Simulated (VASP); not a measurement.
## H4C16Cl3: single point with PBE

The system is H4C16Cl3, a slab with vacuum.

```
H C Cl
1.0
     5.04874    0.00000    0.00000
     2.52437    4.37234    0.00000
     0.00000    0.00000   18.48643
H C Cl
4 16 3
Cartesian
  1.2622 0.7287 1.0000
  3.7866 0.7287 1.0000
  2.5244 2.9149 1.0000
  5.0487 2.9149 1.0000
  1.2622 0.7287 2.1000
  3.7866 0.7287 2.1000
  2.5244 2.9149 2.1000
  5.0487 2.9149 2.1000
  0.0000 1.4574 2.6153
  2.5244 1.4574 2.6153
  1.2622 3.6436 2.6153
  3.7866 3.6436 2.6153
  -0.0212 1.5739 4.1168
  2.5592 1.4909 4.2288
  1.2400 3.7530 4.0509
  3.6718 3.6878 4.3286
  -0.0885 0.1296 4.4253
  2.5855 0.0920 4.5860
  1.3904 2.3505 4.6630
  3.8268 2.2160 4.8214
  1.7682 0.2197 6.9078
  1.5664 2.9782 6.2923
  4.2216 1.7929 6.4254
```

| Property | Result |
| --- | --- |
| Program | VASP 6.6.1 |
| Task | single point |
| Functional | PBE |
| Potentials or basis | VASP PAW PBE potentials, release 64 (H, C, Cl) |
| Cutoff | 520 eV |
| k mesh | 3 × 3 × 1 |
| Occupations | fermi-dirac, width 0.02 eV |
| Spin | no spin polarisation |

```yaml
Largest_force: 5.502 eV/Å
Band_gap_on_the_k_mesh: zero (an odd number of electrons rules out a gap without spin polarisation)
```

Forces on the atoms (eV/Å):
```
H    0.018  0.024 -0.115
H    0.023  0.101 -0.160
H   -0.047  0.017 -0.169
H   -0.057  0.107 -0.249
C    0.036 -0.137  1.812
C   -0.172  0.078  0.474
C    0.158 -0.015  1.149
C   -0.138  0.106  0.548
C   -0.018  1.663 -2.081
C    0.626  0.625 -0.583
C   -0.683  0.455 -4.314
C   -0.205 -0.337 -0.363
C    1.830 -0.594  1.916
C    0.072  1.375 -0.287
C    0.925 -1.154  2.104
C    3.553  1.839 -1.476
C    2.671 -0.971  2.117
C   -5.098 -1.966  0.649
C   -2.688 -0.817 -0.549
C   -0.233  0.340 -3.175
Cl  -0.126  0.177  0.344
Cl   0.760 -0.581  0.991
Cl  -1.210 -0.334  1.416
```

Levels at points of the mesh, in eV from the Fermi level:
| k point | band 42 | band 43 | band 44 | band 45 | band 46 | band 47 |
| --- | --- | --- | --- | --- | --- | --- |
| (0.00, 0.00, 0.00) | -1.79 | -0.45 | -0.32 | -0.04 | 0.29 | 1.66 |

It took 8.9 min on 1 thread of AMD EPYC 7R13, with other jobs on the host, peak memory 0.53 GiB.

Caveat: the k points lie up to 0.48 Å⁻¹ apart, too coarse for converged energies and pressures of a metal; the atoms stand as in a frame of molecular dynamics; an odd number of electrons without spin polarisation forces a metal; a magnetic or distorted state may lie lower.
